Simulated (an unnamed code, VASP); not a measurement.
Two plane-wave programs on Ta2N

Contents of INCAR:

```
SYSTEM = Ta2N
  PREC = Accurate
  ENCUT = 520
  EDIFF = 1E-7
  ISMEAR = 0
  SIGMA = 0.15
  LREAL = .FALSE.
  LASPH = .TRUE.
  NELM = 100
  ALGO = Normal
  ISIF = 2
  LWAVE = .FALSE.
  LCHARG = .FALSE.
  GGA = CA
  NBANDS = 50
```

Contents of KPOINTS:

```
regular mesh
0
G
  9 9 8
  0 0 0
```

Contents of POSCAR:

```
Ta2N
1.0
    5.2288597096      0.0000000000      0.0000000000
   -2.6144298548      4.5283253413      0.0000000000
    0.0000000000      0.0000000000      4.8835331142
Ta N
6 3
Direct
    0.6191173904      0.6191173904      0.7526041962
    0.0000000000      0.3808826096      0.7526041962
    0.3808826096      0.0000000000      0.7526041962
    0.3808826096      0.3808826096      0.2473958038
    0.0000000000      0.6191173904      0.2473958038
    0.6191173904      0.0000000000      0.2473958038
    0.6666666667      0.3333333333      0.5000000000
    0.3333333333      0.6666666667      0.5000000000
    0.0000000000      0.0000000000      0.0000000000
```

Input for the unnamed code:

```yaml
crystal:
  lattice:
    - [5.2288597096, 0.0, 0.0]
    - [-2.6144298548, 4.5283253413, 0.0]
    - [0.0, 0.0, 4.8835331142]
  atoms:
    - { symbol: Ta, position: [0.6191173904, 0.6191173904, 0.7526041962] }
    - { symbol: Ta, position: [0.0, 0.3808826096, 0.7526041962] }
    - { symbol: Ta, position: [0.3808826096, 0.0, 0.7526041962] }
    - { symbol: Ta, position: [0.3808826096, 0.3808826096, 0.2473958038] }
    - { symbol: Ta, position: [0.0, 0.6191173904, 0.2473958038] }
    - { symbol: Ta, position: [0.6191173904, 0.0, 0.2473958038] }
    - { symbol: "N", position: [0.6666666667, 0.3333333333, 0.5] }
    - { symbol: "N", position: [0.3333333333, 0.6666666667, 0.5] }
    - { symbol: "N", position: [0.0, 0.0, 0.0] }
basis:
  ecutwfc: 520.0
kpoints:
  mp_grid: { grid: [9, 9, 8] }
hamiltonian:
  xc: lda
  pseudopotentials: { kind: paw, paw: { folder: soft_1 } }
scf:
  occupations: { method: gaussian, width: 0.15 }
output:
  forces: true
  stress: true
  eigenvalues: true
  write_density: true
  write_potential: true
  elf: true
  volumetric_format: npy
```

Alike in both runs: task single point; functional LDA; k mesh 9 × 9 × 8; occupations gaussian, width 0.15 eV; no spin polarisation.

```csv
,VASP,unnamed code
version,VASP 6.6.1,unnamed code
potentials or method,"VASP PAW LDA potentials, release 64 (Ta_pv, N), cutoff 520 eV","scalar-relativistic, plane waves, PAW"
valence electrons in the cell,81,93
```

|  | VASP | unnamed code | unnamed code less VASP |
| --- | --- | --- | --- |
| gap on the k mesh at the Fermi level (eV) | none | none | - |
| pressure (GPa) | 18.7 | 17.0 | -1.73 |
| traceless stress, the component that is largest in VASP (GPa) | -0.74 | -0.77 | -0.032 |
| rms of the force components (eV/Å) | 3.066 | 3.039 | -0.0267 |

LDA's correlation is that of Perdew and Zunger in VASP and of Perdew and Wang (1992) in the unnamed code. Atom by atom the forces differ by 0.031 eV/Å (rms over components). A gap of «none» marks a metal or a gap that the smearing closes. VASP's potentials hold 81 valence electrons a cell and the unnamed code's 93, so a difference there can come from the potentials and not from the codes.

Neither program's run includes spin-orbit coupling.

Run times:

- unnamed code: 12 s of wall time on 4 threads of an AMD EPYC 7R43 (Zen 3), started by `dft run input.yaml --threads 4 --pin off --max-ram 8192MiB --backend cpu --events-out ev --progress --plain --runs-dir out`.

Each time is that of a single run on a host shared with other jobs, which can slow it. A run may also have computed things that aren't shown. The unnamed code was a development build.
